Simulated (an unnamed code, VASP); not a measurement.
## CsCl: VASP beside the unnamed code

```
Cs Cl
1.0
     3.79316    0.00000    0.00000
     0.00000    3.79316    0.00000
     0.00000    0.00000    4.28792
Cs Cl
1 1
Direct
  0.00000 0.00000 0.00000
  0.50000 0.50000 0.50000
```

Change from the starting cell: strain -0.080 along x and y, +0.040 along z, atoms carried along.

Alike in both runs: task single point; functional r2SCAN; k mesh 6 × 6 × 6; occupations gaussian, width 0.05 eV; no spin polarisation.

|  | VASP | unnamed code |
| --- | --- | --- |
| version | VASP 6.6.1 | unnamed code |
| potentials or method | VASP PAW PBE potentials, release 64 (Cs_sv, Cl) | scalar-relativistic, plane waves, PAW |
| plane-wave cutoff (eV) | 550 | 500 |
| valence electrons in the cell | 16 | 16 |

|  | VASP | unnamed code | unnamed code less VASP |
| --- | --- | --- | --- |
| gap on the k mesh at the Fermi level (eV) | 5.35 | 5.36 | +0.008 |
| least direct gap on the mesh (eV) | 5.35 | 5.36 | +0.008 |
| pressure (GPa) | 3.7 | 3.6 | -0.09 |
| traceless stress, the component that is largest in VASP (GPa) | -2.57 | -2.56 | +0.011 |

VASP's potentials were made for PBE, not for r2SCAN. The functional is the same, so the differences come from potentials, cutoffs and numerics.

Neither program's run includes spin-orbit coupling.

How long it took:

- unnamed code: 5.9 s of wall time on 1 thread of an Arm Neoverse V1, started by `dft run input.yaml --threads 1 --pin off --max-ram 2560MiB --backend cpu --events-out ev --progress --plain --runs-dir out`.

Each time is that of a single run on a host shared with other jobs, which can slow it. A time includes anything else that the run computed. The unnamed code was a development build.
